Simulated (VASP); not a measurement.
# KBr (Fm-3m) in VASP: a series of runs, part 2 of 2

VASP 6.6.1. Earlier steps stand in the parts before.

**3. Relaxation of cell and atoms, PBEsol, target pressure 1 GPa, at which the enthalpy is minimised**

This run uses another cell than the first one, of 35.11 Å³/atom.

Input file INCAR:

```
SYSTEM = KBr
PREC     = Accurate       ! precision mode
ENCUT    = 600            ! plane-wave cutoff, eV
EDIFF    = 1E-7           ! SCF threshold, eV
ISMEAR   = 0              ! smearing method
SIGMA    = 0.01           ! smearing width, eV
LREAL    = .FALSE.        ! projectors in reciprocal space
LASPH    = .TRUE.         ! aspherical terms in the spheres
NELM     = 60             ! most SCF steps
ALGO     = Normal         ! electronic algorithm
ISIF     = 3              ! what is computed and relaxed
LWAVE    = .FALSE.        ! write WAVECAR
LCHARG   = .FALSE.        ! write CHGCAR
GGA      = PS             ! functional
IBRION   = 2              ! ionic algorithm
NSW      = 100            ! ionic steps
EDIFFG   = -0.002         ! ionic threshold
PSTRESS  = 10.0
```

Input file KPOINTS:

```
regular mesh
0
G
  6 6 6
  0 0 0
```

Input file POSCAR:

```
KBr
1.0
    0.0000000000      3.2745238013      3.2745238013
    3.2745238013      0.0000000000      3.2745238013
    3.2745238013      3.2745238013      0.0000000000
K Br
1 1
Direct
    0.0000000000      0.0000000000      0.0000000000
    0.5000000000      0.5000000000      0.5000000000
```

Potentials or basis: VASP PAW PBE potentials, release 64 (K_sv, Br).

On the command line:

```console
$ cat potpaw_PBE.64/K_sv/POTCAR potpaw_PBE.64/Br/POTCAR > POTCAR
$ mpirun -np 1 vasp_std > vasp.out
```

OUTCAR:

```text
SYSTEM = KBr
   PREC = Accurate
   ENCUT = 600
   EDIFF = 1E-7
   ISMEAR = 0
   LREAL = .FALSE.
   LASPH = .TRUE.
   NELM = 60
   ISIF = 3
   GGA = PS
   IBRION = 2
   NSW = 100
   EDIFFG = -0.002
   PSTRESS = 10.0

 ion  position               nearest neighbor table
   1  0.000  0.000  0.000-   2 3.27   2 3.27   2 3.27   2 3.27   2 3.27   2 3.27
   2  0.500  0.500  0.500-   1 3.27   1 3.27   1 3.27   1 3.27   1 3.27   1 3.27

  LATTYP: Found a face centered cubic cell.
 ALAT       =     6.5490476026

  Lattice vectors:

 A1 = (   0.0000000000,   3.2745238013,   3.2745238013)
 A2 = (   3.2745238013,   0.0000000000,   3.2745238013)
 A3 = (   3.2745238013,   3.2745238013,   0.0000000000)

Analysis of symmetry for initial positions (statically):
=====================================================================
 Subroutine PRICEL returns:
 Original cell was already a primitive cell.

 Routine SETGRP: Setting up the symmetry group for a
 face centered cubic supercell.

 Subroutine GETGRP returns: Found 48 space group operations
 (whereof 48 operations were pure point group operations)
 out of a pool of 48 trial point group operations.

The static configuration has the point symmetry O_h .

Analysis of symmetry for dynamics (positions and initial velocities):
=====================================================================
 Subroutine PRICEL returns:
 Original cell was already a primitive cell.

 Routine SETGRP: Setting up the symmetry group for a
 face centered cubic supercell.

 Subroutine GETGRP returns: Found 48 space group operations
 (whereof 48 operations were pure point group operations)
 out of a pool of 48 trial point group operations.

The dynamic configuration has the point symmetry O_h .

 Subroutine INISYM returns: Found 48 space group operations
 (whereof 48 operations are pure point group operations),
 and found     1 'primitive' translations

----------------------------------------------------------------------------------------

                                     Primitive cell

  volume of cell :      70.2222

  direct lattice vectors                    reciprocal lattice vectors
     0.000000000  3.274523801  3.274523801    -0.152693958  0.152693958  0.152693958
     3.274523801  0.000000000  3.274523801     0.152693958 -0.152693958  0.152693958
     3.274523801  3.274523801  0.000000000     0.152693958  0.152693958 -0.152693958

  length of vectors
     4.630875970  4.630875970  4.630875970     0.264473693  0.264473693  0.264473693

  position of ions in fractional coordinates (direct lattice)
     0.000000000  0.000000000  0.000000000
     0.500000000  0.500000000  0.500000000

  ion indices of the primitive-cell ions
   primitive index   ion index
                 1           1
                 2           2

----------------------------------------------------------------------------------------

 KPOINTS: regular mesh

Automatic generation of k-mesh.
 Grid dimensions read from file:
 generate k-points for:    6    6    6

 Generating k-lattice:

  Cartesian coordinates                     Fractional coordinates (reciprocal lattice)
    -0.025448993  0.025448993  0.025448993     0.166666667  0.000000000  0.000000000
     0.025448993 -0.025448993  0.025448993     0.000000000  0.166666667  0.000000000
     0.025448993  0.025448993 -0.025448993     0.000000000  0.000000000  0.166666667

  Length of vectors
     0.044078949  0.044078949  0.044078949

  Shift w.r.t. Gamma in fractional coordinates (k-lattice)
     0.000000000  0.000000000  0.000000000

 Subroutine IBZKPT returns following result:
 ===========================================

 Found     16 irreducible k-points:

 Following reciprocal coordinates:
            Coordinates               Weight
  0.000000  0.000000  0.000000      1.000000
  0.166667  0.000000  0.000000      8.000000
  0.333333  0.000000  0.000000      8.000000
  0.500000  0.000000  0.000000      4.000000
  0.166667  0.166667  0.000000      6.000000
  0.333333  0.166667  0.000000     24.000000
[... 8 lines left out ...]
 -0.333333  0.333333  0.166667     24.000000
 -0.333333  0.500000  0.166667     12.000000
   k-points           NKPTS =     16   k-points in BZ     NKDIM =     16   number of bands    NBANDS=     12
   number of dos      NEDOS =    301   number of ions     NIONS =      2
   total plane-waves  NPLWV =  64000
   dimension x,y,z NGX =    40 NGY =   40 NGZ =   40
   dimension x,y,z NGXF=    80 NGYF=   80 NGZF=   80
   ions per type =               1   1
   NGX,Y,Z   is equivalent  to a cutoff of  14.36, 14.36, 14.36 a.u.
   NGXF,Y,Z  is equivalent  to a cutoff of  28.72, 28.72, 28.72 a.u.
 SYSTEM =  KBr
   PREC   = accura    normal or accurate (medium, high low for compatibility)
   ISTART =      0    job   : 0-new  1-cont  2-samecut
   ICHARG =      2    charge: 1-file 2-atom 10-const
   ISPIN  =      1    spin polarized calculation?
   LNONCOLLINEAR =      F non collinear calculations
   LSORBIT =      F    spin-orbit coupling
   LASPH  =      T    aspherical Exc in radial PAW
   ENCUT  =  600.0 eV  44.10 Ry    6.64 a.u.   9.25  9.25  9.25*2*pi/ulx,y,z
   NELM   =     60;   NELMIN=  2; NELMDL= -5     # of ELM steps
   EDIFF  = 0.1E-06   stopping-criterion for ELM
   LREAL  =      F    real-space projection
   EDIFFG = -.2E-02   stopping-criterion for IOM
   NSW    =    100    number of steps for IOM
   IBRION =      2    ionic relax: 0-MD 1-quasi-New 2-CG
   NFREE  =      1    steps in history (QN), initial steepest desc. (CG)
   ISIF   =      3    stress and relaxation
   ISYM   =      2    0-nonsym 1-usesym 2-fastsym
   POTIM  = 0.5000    time-step for ionic-motion
   TEBEG  =    0.0;   TEEND  =   0.0 temperature during run
   PSTRESS=   10.0 pullay stress
   NELECT =      16.0000    total number of electrons
   NUPDOWN=      -1.0000    fix difference up-down
   EMIN   =  10.00;   EMAX   =-10.00  energy-range for DOS
   EFERMI =   0.00;   METHOD = LEGACY
   ISMEAR =     0;   SIGMA  =   0.01  broadening in eV -4-tet -1-fermi 0-gaus
   EFERMI_NEDOS =   21; number of points for ismear=-14 and -15
   IALGO  =     38    algorithm
   IMIX   =      4    mixing-type and parameters
     AMIX     =   0.40;   BMIX     =  1.00
     AMIX_MAG =   1.60;   BMIX_MAG =  1.00
  volume/ion in A,a.u.               =      35.11       236.94
  Fermi-wavevector in a.u.,A,eV,Ry     =   0.999900  1.889537 13.603112  0.999801
  Thomas-Fermi vector in A             =   2.132221
   LORBIT       =      0    0 simple, 1 ext, 2 COOP (PROOUT), +10 PAW based schemes
   GGA     = PS    functional components
   LHFCALC =     F    Hartree Fock is set to
   AEXX    =    0.0000 exact exchange contribution
   IVDW    =     0    specifies the selected vdW correction
   LEPSILON=     F    determine dielectric tensor
   LRPA    =     F    only Hartree local field effects (RPA)
 conjugate gradient relaxation of ions
 non-spin polarized calculation
 Gauss-broadening in eV      SIGMA  =   0.01
  energy-cutoff  :      600.00
  volume of cell :       70.22
 maximum number of plane-waves:      2397
 NGX is ok and might be reduce to    40

--------------------------------------- Ionic step        1  -------------------------------------------

 number of electron      16.0000001 magnetization

 Free energy of the ion-electron system (eV)
  ---------------------------------------------------
  ext. energy  EPLUGINS =         0.00000000
  ---------------------------------------------------
  free energy    TOTEN  =        -6.45990538 eV

  energy without entropy =       -6.45990538  energy(sigma->0) =       -6.45990538

------------------------ aborting loop because EDIFF is reached ----------------------------------------

  FORCE on cell =-STRESS in cart. coord.  units (eV):
  Direction    XX          YY          ZZ          XY          YZ          ZX
  --------------------------------------------------------------------------------------
  -------------------------------------------------------------------------------------
  Total        0.0305754      0.0305754      0.0305754      0.0000000     -0.0000000      0.0000000
  in kB        0.6976023      0.6976023      0.6976023      0.0000000     -0.0000000      0.0000000
  external PRESSURE =      -9.3023977 kB  Pullay stress =      10.0000000 kB
[... 99 lines left out ...]
  enthalpy is  TOTEN    =        -6.0324682211 eV   P V=        0.4164688639

--------------------------------------- Ionic step        4  -------------------------------------------

 number of electron      16.0000000 magnetization

 Free energy of the ion-electron system (eV)
  ---------------------------------------------------
  ext. energy  EPLUGINS =         0.00000000
  ---------------------------------------------------
  free energy    TOTEN  =        -6.44851176 eV

  energy without entropy =       -6.44851176  energy(sigma->0) =       -6.44851176

 E-fermi :  -1.4493     XC(G=0):  -7.8661

 val. band max:       -1.5134685616   @ k =   0.0000   0.0000   0.0000
 cond. band min:       2.9577629661   @ k =   0.0000   0.0000   0.0000
 fundamental gap:      4.4712315277
 Fermi energy:        -1.4492628216

 k-point     1 :       0.0000    0.0000    0.0000
  band No.  band energies     occupation
      1     -28.9739      2.00000
      2     -13.9213      2.00000
      3     -12.5243      2.00000
      4     -12.5243      2.00000
      5     -12.5243      2.00000
      6      -1.5135      2.00000
      7      -1.5135      2.00000
      8      -1.5135      2.00000
      9       2.9578      0.00000
     10       6.0075      0.00000
     11       6.0075      0.00000
     12       6.0075      0.00000
[... 252 lines left out ...]
  FREE ENERGIE OF THE ION-ELECTRON SYSTEM (eV)
  ---------------------------------------------------
  free  energy   TOTEN  =        -6.4485117614 eV

  energy  without entropy=       -6.4485117614  energy(sigma->0) =       -6.44851176

  enthalpy is  TOTEN    =        -6.0324718102 eV   P V=        0.4160399512

 reached required accuracy - stopping structural energy minimisation
```

It took 79 s on 1 thread of Intel Xeon Platinum 8488C (Sapphire Rapids), shared host; peak memory 0.24 GiB.

What came out:

- Free energy: -6.4485 eV
- Relaxed volume: 33.33 Å³/atom
- Relaxed cell: a = 4.551 Å, b = 4.551 Å, c = 4.551 Å, α = 60.00°, β = 60.00°, γ = 60.00°
- Space group after relaxing (to 0.1 Å): Fm-3m (No. 225)
- Energy change on relaxing (the run minimises the enthalpy): +5.7 meV/atom
- Ionic steps: 4
- Pressure after relaxing: 1.0 GPa
- Band gap on the k mesh: 4.47 eV

The path:
```csv
step,energy change (eV),largest force (eV/Å),pressure (GPa),volume (Å³)
1,0.0000,0.0000,0.07,70.22
2,0.0040,0.0000,0.57,68.17
3,0.0110,0.0000,0.98,66.73
4,0.0114,0.0000,1.00,66.66
```

Final structure:
```cif
data_structure
_symmetry_space_group_name_H-M 'P 1'
_symmetry_Int_Tables_number 1
_cell_length_a 4.5511
_cell_length_b 4.5511
_cell_length_c 4.5511
_cell_angle_alpha 60.000
_cell_angle_beta 60.000
_cell_angle_gamma 60.000
_cell_volume 66.66
loop_
_atom_site_label
_atom_site_type_symbol
_atom_site_fract_x
_atom_site_fract_y
_atom_site_fract_z
_atom_site_occupancy
K1 K 0.00000 0.00000 0.00000 1
Br1 Br 0.50000 0.50000 0.50000 1
```

Caveat: the cell is relaxed towards a set pressure, so the run minimises the enthalpy, not the energy; the PAW data sets were made with another functional, which shifts forces and pressure a little.
